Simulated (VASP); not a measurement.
# BiS7 (P4/mmm) in VASP: single point with PBE

Aim: the single point of BiS7 with PBE.

Everything below comes from runs of VASP 6.6.1. Logs are shortened: lines on timing, memory, paths and dates and some standing lists are left out, and cuts for length are marked.

**1. The cell of the first run**

The structure is tetragonal, space group P4/mmm (No. 123). Conventional cell: a = 3.820 Å, b = 3.820 Å, c = 11.256 Å, α = 90.00°, β = 90.00°, γ = 90.00°. Within 3.6 Å of Bi (site symmetry 4/mmm) lie 6 S at 2.70 to 3.10 Å. Within 3.3 Å of S (site symmetry 4mm) lie 6 S at 2.41 to 3.22 Å. S (site symmetry 4/mmm) has 4 Bi at 2.70 Å and 2 S at 3.22 Å within 3.6 Å. S (site symmetry 4mm) has 5 S at 2.53 to 2.70 Å and 1 Bi at 3.10 Å within 3.3 Å. Within 3.3 Å of S (site symmetry 4/mmm) lie 6 S at 2.53 to 2.70 Å. S (site symmetry 4/mmm) has 6 S at 2.41 to 2.70 Å within 3.2 Å.

The cell was generated, and may not be a known phase.

**2. Single point, PBE**

File INCAR:

```
PREC = Accurate ; ENCUT = 500
EDIFF = 1E-6 ; ISMEAR = 0
SIGMA = 0.1 ; LREAL = False
LASPH = True ; NELM = 120
ALGO = Normal ; ISIF = 2
LWAVE = False ; LCHARG = True
GGA = PE ; LELF = True
LVHAR = True ; NBANDS = 38
GGA_COMPAT = False
```

File KPOINTS:

```
regular mesh
0
Gamma
  4 4 2
```

File POSCAR:

```
BiS7
1.0
    3.8201550729      0.0000000000      0.0000000000
    0.0000000000      3.8201550729      0.0000000000
    0.0000000000      0.0000000000     11.2557617855
Bi S
1 7
Direct
    0.0000000000      0.0000000000      0.0000000000
    0.5000000000      0.5000000000      0.2861314347
    0.5000000000      0.5000000000      0.7138685653
    0.5000000000      0.5000000000      0.0000000000
    0.0000000000      0.0000000000      0.2755399564
    0.0000000000      0.0000000000      0.7244600436
    0.0000000000      0.0000000000      0.5000000000
    0.5000000000      0.5000000000      0.5000000000
```

Potentials or basis: VASP PAW PBE potentials, release 64 (Bi_d, S).

The run is started by

```sh
> cat potpaw_PBE.64/Bi_d/POTCAR potpaw_PBE.64/S/POTCAR > POTCAR
> mpirun -np 1 vasp_std > vasp.out
```

OUTCAR:

```text
PREC = Accurate
   ENCUT = 500
   EDIFF = 1E-6
   ISMEAR = 0
   LREAL = False
   LASPH = True
   NELM = 120
   ISIF = 2
   GGA = PE

 ion  position               nearest neighbor table
   1  0.000  0.000  0.000-   4 2.70   4 2.70   4 2.70   4 2.70   6 3.10   5 3.10
   2  0.500  0.500  0.286-   8 2.41   5 2.70   5 2.70   5 2.70   5 2.70
   3  0.500  0.500  0.714-   8 2.41   6 2.70   6 2.70   6 2.70   6 2.70
   4  0.500  0.500  0.000-   1 2.70   1 2.70   1 2.70   1 2.70
   5  0.000  0.000  0.276-   7 2.53   2 2.70   2 2.70   2 2.70   2 2.70   1 3.10
   6  0.000  0.000  0.724-   7 2.53   3 2.70   3 2.70   3 2.70   3 2.70   1 3.10
   7  0.000  0.000  0.500-   5 2.53   6 2.53   8 2.70   8 2.70   8 2.70   8 2.70
   8  0.500  0.500  0.500-   2 2.41   3 2.41   7 2.70   7 2.70   7 2.70   7 2.70

  LATTYP: Found a simple tetragonal cell.
 ALAT       =     3.8201550729
 C/A-ratio  =     2.9464148891

  Lattice vectors:

 A1 = (   3.8201550729,   0.0000000000,   0.0000000000)
 A2 = (   0.0000000000,   3.8201550729,   0.0000000000)
 A3 = (   0.0000000000,   0.0000000000,  11.2557617855)

Analysis of symmetry for initial positions (statically):
=====================================================================
 Subroutine PRICEL returns:
 Original cell was already a primitive cell.

 Routine SETGRP: Setting up the symmetry group for a
 simple tetragonal supercell.

 Subroutine GETGRP returns: Found 16 space group operations
 (whereof 16 operations were pure point group operations)
 out of a pool of 16 trial point group operations.

The static configuration has the point symmetry D_4h.

Analysis of symmetry for dynamics (positions and initial velocities):
=====================================================================
 Subroutine PRICEL returns:
 Original cell was already a primitive cell.

 Routine SETGRP: Setting up the symmetry group for a
 simple tetragonal supercell.

 Subroutine GETGRP returns: Found 16 space group operations
 (whereof 16 operations were pure point group operations)
 out of a pool of 16 trial point group operations.

The dynamic configuration has the point symmetry D_4h.

 Subroutine INISYM returns: Found 16 space group operations
 (whereof 16 operations are pure point group operations),
 and found     1 'primitive' translations

----------------------------------------------------------------------------------------

                                     Primitive cell

  volume of cell :     164.2619

  direct lattice vectors                    reciprocal lattice vectors
     3.820155073  0.000000000  0.000000000     0.261769478  0.000000000  0.000000000
     0.000000000  3.820155073  0.000000000     0.000000000  0.261769478  0.000000000
     0.000000000  0.000000000 11.255761786     0.000000000  0.000000000  0.088843387

  length of vectors
     3.820155073  3.820155073 11.255761786     0.261769478  0.261769478  0.088843387

  position of ions in fractional coordinates (direct lattice)
     0.000000000  0.000000000  0.000000000
     0.500000000  0.500000000  0.286131435
     0.500000000  0.500000000  0.713868565
     0.500000000  0.500000000  0.000000000
     0.000000000  0.000000000  0.275539956
     0.000000000  0.000000000  0.724460044
     0.000000000  0.000000000  0.500000000
     0.500000000  0.500000000  0.500000000

  ion indices of the primitive-cell ions
   primitive index   ion index
                 1           1
                 2           2
                 3           3
                 4           4
                 5           5
                 6           6
                 7           7
                 8           8

----------------------------------------------------------------------------------------

 KPOINTS: regular mesh

Automatic generation of k-mesh.
 Grid dimensions read from file:
 generate k-points for:    4    4    2

 Generating k-lattice:

  Cartesian coordinates                     Fractional coordinates (reciprocal lattice)
     0.065442370  0.000000000  0.000000000     0.250000000  0.000000000  0.000000000
     0.000000000  0.065442370  0.000000000     0.000000000  0.250000000  0.000000000
     0.000000000  0.000000000  0.044421693     0.000000000  0.000000000  0.500000000

  Length of vectors
     0.065442370  0.065442370  0.044421693

  Shift w.r.t. Gamma in fractional coordinates (k-lattice)
     0.000000000  0.000000000  0.000000000

 Subroutine IBZKPT returns following result:
 ===========================================

 Found     12 irreducible k-points:

 Following reciprocal coordinates:
            Coordinates               Weight
  0.000000  0.000000  0.000000      1.000000
  0.250000  0.000000  0.000000      4.000000
  0.500000  0.000000  0.000000      2.000000
  0.250000  0.250000  0.000000      4.000000
  0.500000  0.250000  0.000000      4.000000
  0.500000  0.500000  0.000000      1.000000
  0.000000  0.000000  0.500000      1.000000
  0.250000  0.000000  0.500000      4.000000
  0.500000  0.000000  0.500000      2.000000
  0.250000  0.250000  0.500000      4.000000
  0.500000  0.250000  0.500000      4.000000
  0.500000  0.500000  0.500000      1.000000
   k-points           NKPTS =     12   k-points in BZ     NKDIM =     12   number of bands    NBANDS=     38
   number of dos      NEDOS =    301   number of ions     NIONS =      8
   total plane-waves  NPLWV =  65856
   dimension x,y,z NGX =    28 NGY =   28 NGZ =   84
   dimension x,y,z NGXF=    56 NGYF=   56 NGZF=  168
   ions per type =               1   7
   NGX,Y,Z   is equivalent  to a cutoff of  12.19, 12.19, 12.41 a.u.
   NGXF,Y,Z  is equivalent  to a cutoff of  24.37, 24.37, 24.81 a.u.
 SYSTEM =  unknown system
   PREC   = accura    normal or accurate (medium, high low for compatibility)
   ISTART =      0    job   : 0-new  1-cont  2-samecut
   ICHARG =      2    charge: 1-file 2-atom 10-const
   ISPIN  =      1    spin polarized calculation?
   LNONCOLLINEAR =      F non collinear calculations
   LSORBIT =      F    spin-orbit coupling
   LASPH  =      T    aspherical Exc in radial PAW
   ENCUT  =  500.0 eV  36.75 Ry    6.06 a.u.   6.97  6.97 20.52*2*pi/ulx,y,z
   NELM   =    120;   NELMIN=  2; NELMDL= -5     # of ELM steps
   EDIFF  = 0.1E-05   stopping-criterion for ELM
   LREAL  =      F    real-space projection
   EDIFFG = 0.1E-04   stopping-criterion for IOM
   NSW    =      0    number of steps for IOM
   IBRION =     -1    ionic relax: 0-MD 1-quasi-New 2-CG
   NFREE  =      0    steps in history (QN), initial steepest desc. (CG)
   ISIF   =      2    stress and relaxation
   ISYM   =      2    0-nonsym 1-usesym 2-fastsym
   POTIM  = 0.5000    time-step for ionic-motion
   TEBEG  =    0.0;   TEEND  =   0.0 temperature during run
   PSTRESS=    0.0 pullay stress
   NELECT =      57.0000    total number of electrons
   NUPDOWN=      -1.0000    fix difference up-down
   EMIN   =  10.00;   EMAX   =-10.00  energy-range for DOS
   EFERMI =   0.00;   METHOD = LEGACY
   ISMEAR =     0;   SIGMA  =   0.10  broadening in eV -4-tet -1-fermi 0-gaus
   EFERMI_NEDOS =   21; number of points for ismear=-14 and -15
   IALGO  =     38    algorithm
   IMIX   =      4    mixing-type and parameters
     AMIX     =   0.40;   BMIX     =  1.00
     AMIX_MAG =   1.60;   BMIX_MAG =  1.00
  volume/ion in A,a.u.               =      20.53       138.56
  Fermi-wavevector in a.u.,A,eV,Ry     =   1.150414  2.173967 18.006663  1.323452
  Thomas-Fermi vector in A             =   2.287078
   LORBIT       =      0    0 simple, 1 ext, 2 COOP (PROOUT), +10 PAW based schemes
   GGA     = PE    functional components
   LHFCALC =     F    Hartree Fock is set to
   AEXX    =    0.0000 exact exchange contribution
   IVDW    =     0    specifies the selected vdW correction
   LEPSILON=     F    determine dielectric tensor
   LRPA    =     F    only Hartree local field effects (RPA)
 non-spin polarized calculation
 Gauss-broadening in eV      SIGMA  =   0.10
  energy-cutoff  :      500.00
  volume of cell :      164.26
 maximum number of plane-waves:      4192
 NGX is ok and might be reduce to    28

 number of electron      56.9999975 magnetization

 Free energy of the ion-electron system (eV)
  ---------------------------------------------------
  ext. energy  EPLUGINS =         0.00000000
  ---------------------------------------------------
  free energy    TOTEN  =       -29.10312806 eV

  energy without entropy =      -29.07967293  energy(sigma->0) =      -29.09140050

 E-fermi :   6.0629     XC(G=0): -10.0292

 val. band max:        5.9336183408   @ k =   0.0000   0.0000   0.0000
 cond. band min:       6.0676494730   @ k =   0.2500   0.0000   0.0000
 fundamental gap:      0.1340311322
 Fermi energy:         6.0629269642

 k-point     1 :       0.0000    0.0000    0.0000
  band No.  band energies     occupation
      1     -17.4901      2.00000
      2     -17.4459      2.00000
      3     -17.3632      2.00000
      4     -17.3257      2.00000
      5     -17.3257      2.00000
      6     -10.0867      2.00000
[... 30 lines left out ...]
     37      10.2997      0.00000
     38      10.4941      0.00000

 k-point     2 :       0.2500    0.0000    0.0000
  band No.  band energies     occupation
      1     -17.4689      2.00000
      2     -17.4626      2.00000
      3     -17.3418      2.00000
      4     -17.3349      2.00000
      5     -17.3247      2.00000
      6      -9.6310      2.00000
[... 30 lines left out ...]
     37       9.7649      0.00000
     38      11.2693      0.00000
[... 367 lines left out ...]
     37      10.4258      0.00000
     38      11.3860      0.00000

 k-point    12 :       0.5000    0.5000    0.5000
  band No.  band energies     occupation
      1     -17.5437      2.00000
      2     -17.3924      2.00000
      3     -17.3412      2.00000
      4     -17.3412      2.00000
      5     -17.3001      2.00000
      6      -8.1000      2.00000
[... 30 lines left out ...]
     37      10.2364      0.00000
     38      10.3609      0.00000

------------------------ aborting loop because EDIFF is reached ----------------------------------------

  FORCE on cell =-STRESS in cart. coord.  units (eV):
  Direction    XX          YY          ZZ          XY          YZ          ZX
  --------------------------------------------------------------------------------------
  -------------------------------------------------------------------------------------
  Total       -0.4615474     -0.4615474     -0.1821474      0.0000000      0.0000000     -0.0000000
  in kB       -4.5018399     -4.5018399     -1.7766286      0.0000000      0.0000000     -0.0000000
  external PRESSURE =      -3.5934362 kB  Pullay stress =       0.0000000 kB

 VOLUME and BASIS-vectors are now :
 -----------------------------------------------------------------------------
  energy-cutoff  :      500.00
  volume of cell :      164.26
      direct lattice vectors                 reciprocal lattice vectors
     3.820155073  0.000000000  0.000000000     0.261769478  0.000000000  0.000000000
     0.000000000  3.820155073  0.000000000     0.000000000  0.261769478  0.000000000
     0.000000000  0.000000000 11.255761786     0.000000000  0.000000000  0.088843387

 POSITION                                       TOTAL-FORCE (eV/Angst)
 -----------------------------------------------------------------------------------
      0.00000      0.00000      0.00000         0.000000      0.000000      0.000000
      1.91008      1.91008      3.22063         0.000000     -0.000000      0.020284
      1.91008      1.91008      8.03513        -0.000000     -0.000000     -0.020284
      1.91008      1.91008      0.00000         0.000000      0.000000      0.000000
      0.00000      0.00000      3.10141         0.000000      0.000000     -0.009051
      0.00000      0.00000      8.15435         0.000000     -0.000000      0.009051
      0.00000      0.00000      5.62788         0.000000      0.000000      0.000000
      1.91008      1.91008      5.62788         0.000000      0.000000      0.000000
 -----------------------------------------------------------------------------------
    total drift:                               -0.000000      0.000000     -0.000000

  FREE ENERGIE OF THE ION-ELECTRON SYSTEM (eV)
  ---------------------------------------------------
  free  energy   TOTEN  =       -29.1031280614 eV

  energy  without entropy=      -29.0796729317  energy(sigma->0) =      -29.09140050
```

Run time: 1.7 min. Hardware: 1 thread of Intel Xeon (Emerald Rapids), shared host; peak memory 0.26 GiB.

What came out:

* Free energy: -29.1031 eV
* Pressure: -0.4 GPa
* Largest force: 0.020 eV/Å
* Band gap on the k mesh: zero (an odd number of electrons rules out a gap without spin polarisation)

Forces in eV/Å, atoms in the order of the input:
```
Bi   0.000  0.000  0.000
S    0.000  0.000  0.020
S    0.000  0.000 -0.020
S    0.000  0.000  0.000
S    0.000  0.000 -0.009
S    0.000  0.000  0.009
S    0.000  0.000  0.000
S    0.000  0.000  0.000
```

Levels at points of the mesh, in eV from the Fermi level:
```tsv
k point	band 23	band 24	band 25	band 26	band 27	band 28	band 29	band 30	band 31	band 32
(0.00, 0.00, 0.00)	-3.42	-3.30	-3.30	-0.13	0.46	0.87	0.87	1.62	1.62	2.28
(0.50, 0.00, 0.00)	-2.27	-2.19	-1.99	-1.91	-1.68	-1.49	-1.23	-1.14	-1.06	-0.88
(0.50, 0.50, 0.00)	-4.96	-2.08	-1.82	-1.52	-0.35	2.05	2.05	2.50	2.50	2.76
(0.00, 0.00, 0.50)	-3.36	-3.24	-1.93	-0.71	0.22	0.88	0.88	1.61	1.61	2.34
(0.50, 0.00, 0.50)	-2.30	-2.08	-2.03	-1.97	-1.45	-1.27	-1.05	-0.90	-0.77	-0.60
(0.50, 0.50, 0.50)	-4.62	-2.97	-2.89	-0.48	1.51	2.01	2.04	2.04	2.25	2.59
```

Caveat: the k points lie up to 0.41 Å⁻¹ apart, too coarse for converged energies and pressures of a metal; spin-orbit coupling is left out, which moves the levels of the heavy elements; an odd number of electrons without spin polarisation forces a metal; a magnetic or distorted state may lie lower.

The gap in the log of VASP goes by the Fermi energy; the results here count the filled bands.